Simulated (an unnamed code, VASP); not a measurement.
**One calculation of ReP2, two programs**

```
CELL_PARAMETERS angstrom
2.65396 0.00000 0.00000
-1.32698 2.29839 0.00000
0.00000 0.00000 7.46190
ATOMIC_POSITIONS crystal
Re 0.00000 0.00000 0.50000
P 0.00000 0.00000 0.16457
P 0.00000 0.00000 0.83543
```

Alike in both runs: functional PBE; k mesh 18 × 18 × 6; occupations gaussian, width 0.1 eV; no spin polarisation.

The unnamed code relaxed the structure, and its values are those at the end. VASP's run is a single point on that final structure, the one shown.

|  | VASP | unnamed code |
| --- | --- | --- |
| version | VASP 6.6.1 | unnamed code |
| potentials or method | VASP PAW PBE potentials, release 64 (Re, P) | scalar-relativistic, plane waves, PAW |
| plane-wave cutoff (eV) | 520 | 420 |
| valence electrons in the cell | 17 | 25 |

|  | VASP | unnamed code | unnamed code less VASP |
| --- | --- | --- | --- |
| gap on the k mesh at the Fermi level (eV) | none | none | - |
| pressure (GPa) | -0.2 | 0.0 | +0.19 |
| rms of the force components (eV/Å) | 0.011 | 0.002 | -0.0092 |

A gap of «none» marks a metal or a gap that the smearing closes. VASP's potentials hold 17 valence electrons a cell and the unnamed code's 25, so a difference there can come from the potentials and not from the codes.

Spin-orbit coupling is off throughout.

How long it took:

- unnamed code: 19 s of wall time on 1 thread of an Intel Xeon 6975P-C (Granite Rapids), started by `dft run input.yaml --threads 1 --pin off --max-ram 2560MiB --backend cpu --events-out ev --progress --plain --runs-dir out`.

Each run was timed once on a shared host, so it is rough. The unnamed code's time covers its whole relaxation, of 6 steps. The unnamed code was a development build. These times show the scale of the cost.
